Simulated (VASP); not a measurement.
Runs of VASP 6.6.1 on KAuF3. The structure is that of space group Pm-3m (No. 221), or close to it. The cells are those of the table. 

```tsv
task	cell	gap on the mesh (eV)	pressure (GPa)
single point	a = 4.297 Å, 5 atoms	none	(a)
relaxation of cell and atoms	relaxed from a = 4.326 Å, 5 atoms	none	0.0
single point	a = 4.326 Å, 5 atoms	none	0.2
single point	a = 4.355 Å, 5 atoms	none	-1.4
```

Alike in all rows: level LDA; potentials or basis VASP PAW LDA potentials, release 64 (K_sv, Au, F); no spin polarisation; k mesh 4 × 4 × 4; cutoff (eV) 600; smearing fermi-dirac 0.05 eV.

Task: Estimate the missing entries.

Result: (a) 2.0.

Caveats: all runs use coarse meshes; spin-orbit coupling is left out, which moves the levels of the heavy elements; an odd number of electrons without spin polarisation forces a metal; a magnetic or distorted state may lie lower.

A k mesh can miss the band edges, and the runs leave out spin-orbit coupling on Au.

A gap of «none» marks levels without a gap at the run's occupations.

Wall-clock times with 5 atoms in the input: LDA single point (3 runs), 14 to 20 s each; LDA cell relaxation, 33 s. They ran on one MPI rank of Intel Xeon 8481C. Launch command: `mpirun -np 1 vasp_std > vasp.out`. The times give a sense of scale, and aren't a controlled comparison. The hosts were shared with other jobs.
